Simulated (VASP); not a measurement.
# Re (Pm-3m) in VASP: notebook, part 2 of 2

VASP 6.6.1.

## Step 3: Single point, PBE (volume scaled by 0.97)

Input file INCAR:

```
PREC = Accurate ; ENCUT = 520
EDIFF = 1E-6 ; ISMEAR = -1
SIGMA = 0.08 ; LREAL = F
LASPH = T ; NELM = 80
ALGO = Normal ; ISIF = 2
LWAVE = F ; LCHARG = F
GGA = PE ; NBANDS = 10
```

Input file KPOINTS:

```
Automatic mesh
0
Gamma
  12 12 12
```

Input file POSCAR:

```
Re
1.0
    2.5542176793      0.0000000000      0.0000000000
    0.0000000000      2.5542176793      0.0000000000
    0.0000000000      0.0000000000      2.5542176793
Re
1
Direct
    0.0000000000      0.0000000000      0.0000000000
```

Potentials or basis: VASP PAW PBE potentials, release 64 (Re).

The run is started by

```
$ cat potpaw_PBE.64/Re/POTCAR > POTCAR
$ mpirun -np 1 vasp_std > vasp.out
```

OUTCAR:

```text
PREC = Accurate
   ENCUT = 520
   EDIFF = 1E-6
   ISMEAR = -1
   LREAL = F
   LASPH = T
   NELM = 80
   ISIF = 2
   GGA = PE

 ion  position               nearest neighbor table
   1  0.000  0.000  0.000-

  LATTYP: Found a simple cubic cell.
 ALAT       =     2.5542176793

  Lattice vectors:

 A1 = (   2.5542176793,   0.0000000000,   0.0000000000)
 A2 = (   0.0000000000,   2.5542176793,   0.0000000000)
 A3 = (   0.0000000000,   0.0000000000,   2.5542176793)

Analysis of symmetry for initial positions (statically):
=====================================================================
 Subroutine PRICEL returns:
 Original cell was already a primitive cell.

 Routine SETGRP: Setting up the symmetry group for a
 simple cubic supercell.

 Subroutine GETGRP returns: Found 48 space group operations
 (whereof 48 operations were pure point group operations)
 out of a pool of 48 trial point group operations.

The static configuration has the point symmetry O_h .

Analysis of symmetry for dynamics (positions and initial velocities):
[... 165 lines left out ...]
  band No.  band energies     occupation
      1      -2.4135      2.00000
      2       1.4551      2.00000
      3       1.4552      2.00000
      4      10.6031      0.00000
      5      10.6031      0.00000
      6      10.6031      0.00000
      7      22.5084      0.00000
      8      22.5084      0.00000
      9      22.5084      0.00000
     10      28.6075      0.00000
[... 287 lines left out ...]
 k-point    24 :       0.4167    0.3333    0.0000
  band No.  band energies     occupation
      1       1.3524      2.00000
      2       2.5813      2.00000
      3       7.5744      0.00080
      4       7.6364      0.00037
      5       8.2559      0.00000
      6       9.7613      0.00000
      7      15.8026      0.00000
      8      21.1758      0.00000
      9      24.2373      0.00000
     10      28.3966      0.00000

 [... further k-points ...]

------------------------ aborting loop because EDIFF is reached ----------------------------------------

  FORCE on cell =-STRESS in cart. coord.  units (eV):
  Direction    XX          YY          ZZ          XY          YZ          ZX
  --------------------------------------------------------------------------------------
  -------------------------------------------------------------------------------------
  Total        0.7699960      0.7699960      0.7699960      0.0000000      0.0000000     -0.0000000
  in kB       74.0329999     74.0329999     74.0329999      0.0000000      0.0000000     -0.0000000
  external PRESSURE =      74.0329999 kB  Pullay stress =       0.0000000 kB

 VOLUME and BASIS-vectors are now :
 -----------------------------------------------------------------------------
  energy-cutoff  :      520.00
  volume of cell :       16.66
      direct lattice vectors                 reciprocal lattice vectors
     2.554217679  0.000000000  0.000000000     0.391509310  0.000000000  0.000000000
     0.000000000  2.554217679  0.000000000     0.000000000  0.391509310  0.000000000
     0.000000000  0.000000000  2.554217679     0.000000000  0.000000000  0.391509310

 POSITION                                       TOTAL-FORCE (eV/Angst)
 -----------------------------------------------------------------------------------
      0.00000      0.00000      0.00000         0.000000      0.000000      0.000000
 -----------------------------------------------------------------------------------
    total drift:                               -0.000000      0.000000      0.000000

  FREE ENERGIE OF THE ION-ELECTRON SYSTEM (eV)
  ---------------------------------------------------
  free  energy   TOTEN  =       -11.0541984202 eV

  energy  without entropy=      -11.0268120898  energy(sigma->0) =      -11.04050526
```

OSZICAR:

```text
N       E                     dE             d eps       ncg     rms          rms(c)
DAV:   1     0.650770950361E+01    0.65077E+01   -0.33302E+03  2662   0.748E+02
DAV:   2    -0.111999457155E+02   -0.17708E+02   -0.16642E+02  2600   0.157E+02
DAV:   3    -0.115170090928E+02   -0.31706E+00   -0.30768E+00  2804   0.332E+01
DAV:   4    -0.115194487622E+02   -0.24397E-02   -0.24351E-02  2696   0.172E+00
DAV:   5    -0.115194565235E+02   -0.77613E-05   -0.77603E-05  2514   0.372E-02    0.259E+01
DAV:   6    -0.111684398774E+02    0.35102E+00   -0.37205E-01  2684   0.138E+01    0.114E+01
DAV:   7    -0.110583649467E+02    0.11007E+00   -0.24968E-01  2682   0.110E+01    0.355E-01
DAV:   8    -0.110542499048E+02    0.41150E-02   -0.29466E-03  2202   0.669E-01    0.115E-01
DAV:   9    -0.110541938619E+02    0.56043E-04   -0.12319E-04  2332   0.921E-02    0.191E-02
DAV:  10    -0.110541985038E+02   -0.46419E-05   -0.10757E-05  2628   0.236E-02    0.600E-03
DAV:  11    -0.110541984202E+02    0.83522E-07   -0.84040E-08  1270   0.867E-03
   1 F= -.11054198E+02 E0= -.11040505E+02  d E =-.273863E-01
```

It took 6.9 s on 1 thread of Intel Xeon Platinum 8488C (Sapphire Rapids), shared host; peak memory 0.13 GiB.

Results:

```
Free energy : -11.0542 eV
Pressure    : 7.4 GPa
```

Levels at points of the mesh, in eV from the Fermi level:
```tsv
k point	band 1	band 2	band 3	band 4	band 5	band 6	band 7
(0.00, 0.00, 0.00)	-9.36	-5.49	-5.49	3.65	3.65	3.65	15.56
(0.50, 0.00, 0.00)	-5.90	-4.54	-1.04	-0.10	-0.10	4.05	8.62
(0.50, 0.50, 0.00)	-6.54	-3.92	0.65	0.65	4.78	4.78	6.37
(0.50, 0.50, 0.50)	-4.91	-4.91	-4.91	6.64	6.64	7.88	11.88
```

Caveat: spin-orbit coupling is left out, which moves the levels of the heavy elements.

## Step 4: Single point, PBE (volume scaled by 1.03)

Input file INCAR:

```
SYSTEM = Re
PREC = Accurate
ENCUT = 520
EDIFF = 1E-7
ISMEAR = -1
SIGMA = 0.08
LREAL = .False.
LASPH = .True.
NELM = 80
ALGO = Normal
ISIF = 2
LWAVE = .False.
LCHARG = .False.
GGA = PE
NBANDS = 10
```

Input file KPOINTS:

```
Automatic mesh
0
Gamma
  12 12 12
  0 0 0
```

Input file POSCAR:

```
Re
1.0
    2.6058319426      0.0000000000      0.0000000000
    0.0000000000      2.6058319426      0.0000000000
    0.0000000000      0.0000000000      2.6058319426
Re
1
Direct
    0.0000000000      0.0000000000      0.0000000000
```

The run is started by

```
$ cat potpaw_PBE.64/Re/POTCAR > POTCAR
$ mpirun -np 1 vasp_std > vasp.out
```

Run time: 8.4 s. Hardware: 1 thread of Intel Xeon Platinum 8488C (Sapphire Rapids), shared host; peak memory 0.13 GiB.

Results (log left out):

```
Free energy : -11.0494 eV
Pressure    : -8.2 GPa
```

Levels at points of the mesh, in eV from the Fermi level:
```csv
k point,band 1,band 2,band 3,band 4,band 5,band 6,band 7
"(0.00, 0.00, 0.00)",-8.95,-5.09,-5.09,3.32,3.32,3.32,15.05
"(0.50, 0.00, 0.00)",-5.63,-4.21,-0.96,-0.08,-0.08,3.68,7.91
"(0.50, 0.50, 0.00)",-6.00,-3.71,0.60,0.60,4.54,4.54,5.80
"(0.50, 0.50, 0.50)",-4.50,-4.50,-4.50,6.04,6.04,8.05,11.12
```

Caveat: spin-orbit coupling is left out, which moves the levels of the heavy elements.

## Step 5: Single point, PBE (volume scaled by 1.06)

Input file INCAR:

```
PREC = Accurate ; ENCUT = 520
EDIFF = 1E-7 ; ISMEAR = -1
SIGMA = 0.08 ; LREAL = False
LASPH = True ; NELM = 100
ALGO = Normal ; ISIF = 2
LWAVE = False ; LCHARG = False
GGA = PE ; NBANDS = 10
```

Input file KPOINTS:

```
regular mesh
0
Gamma
  12 12 12
```

Input file POSCAR:

```
Re
1.0
    2.6308895561      0.0000000000      0.0000000000
    0.0000000000      2.6308895561      0.0000000000
    0.0000000000      0.0000000000      2.6308895561
Re
1
Direct
    0.0000000000      0.0000000000      0.0000000000
```

The run is started by

```
$ cat potpaw_PBE.64/Re/POTCAR > POTCAR
$ mpirun -np 1 vasp_std > vasp.out
```

Run time: 8.7 s. Hardware: 1 thread of Intel Xeon Platinum 8488C (Sapphire Rapids), shared host; peak memory 0.13 GiB.

Results (log left out):

```
Free energy : -11.0133 eV
Pressure    : -14.3 GPa
```

Levels at points of the mesh, in eV from the Fermi level:
| k point | band 1 | band 2 | band 3 | band 4 | band 5 | band 6 |
| --- | --- | --- | --- | --- | --- | --- |
| (0.00, 0.00, 0.00) | -8.76 | -4.90 | -4.90 | 3.17 | 3.17 | 3.17 |
| (0.50, 0.00, 0.00) | -5.50 | -4.06 | -0.92 | -0.07 | -0.07 | 3.51 |
| (0.50, 0.50, 0.00) | -5.75 | -3.62 | 0.57 | 0.57 | 4.43 | 4.43 |
| (0.50, 0.50, 0.50) | -4.31 | -4.31 | -4.31 | 5.77 | 5.77 | 8.13 |

Caveat: spin-orbit coupling is left out, which moves the levels of the heavy elements.

## Step 6: Summary

```tsv
cell	gap on the mesh (eV)	pressure (GPa)
a = 2.528 Å, 1 atom	none	17.1
a = 2.554 Å, 1 atom	none	7.4
a = 2.606 Å, 1 atom	none	-8.2
a = 2.631 Å, 1 atom	none	-14.3
```

Alike in all rows: task single point; level PBE; potentials or basis VASP PAW PBE potentials, release 64 (Re); no spin polarisation; k mesh 12 × 12 × 12; cutoff (eV) 520; smearing fermi-dirac 0.08 eV.

Caveats: spin-orbit coupling is left out, which moves the levels of the heavy elements.

Total energies depend on the potentials used, so only differences within one code and one set of settings carry meaning.
